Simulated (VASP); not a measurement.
Nb2SiO2, 10 atoms in the cell. The structure is tetragonal, space group I4mm (No. 107). Conventional cell: a = 6.932 Å, b = 6.932 Å, c = 5.483 Å, α = 90.00°, β = 90.00°, γ = 90.00°. Nb (site symmetry m) has 4 O at 2.17 to 2.52 Å and 7 Nb at 2.54 to 3.28 Å and 2 Si at 2.57 to 2.96 Å within 3.3 Å. Within 2.9 Å of Si (site symmetry 4mm) lie 1 Si at 2.16 Å and 4 Nb at 2.57 Å. Within 2.5 Å of Si (site symmetry 4mm) lie 4 O at 1.86 Å and 1 Si at 2.16 Å. Within 2.6 Å of O (site symmetry m) lie 1 Si at 1.86 Å and 4 Nb at 2.17 to 2.52 Å and 2 O at 2.54 Å. The cell was generated, and may not be a known phase.

| Property | Result |
| --- | --- |
| Program | VASP 6.6.1 |
| Task | single point |
| Functional | PBE |
| Potentials or basis | VASP PAW PBE potentials, release 64 (Nb_sv, Si, O) |
| Cutoff | 600 eV |
| k mesh | 3 × 3 × 3 |
| Occupations | gaussian, width 0.15 eV |
| Spin | no spin polarisation |
| Dipole correction | no |
| Further INCAR settings | ALGO = Normal; EDIFF = 1e-06; NBANDS = 53 |

Potentials or basis: VASP PAW PBE potentials, release 64 (Nb_sv, Si, O).

Command:

```console
$ cat potpaw_PBE.64/Nb_sv/POTCAR potpaw_PBE.64/Si/POTCAR potpaw_PBE.64/O/POTCAR > POTCAR
$ mpirun -np 1 vasp_std > vasp.out
```

Hardware: 1 thread of Intel(R) Xeon(R) Processor (Emerald Rapids) (shared host).

Task: Estimate the wall time of this run.

Result: Wall time 90 s on 1 thread of Intel(R) Xeon(R) Processor (Emerald Rapids) (shared host), peak memory 0.34 GiB. Counts: scf iterations 14, k points 6.
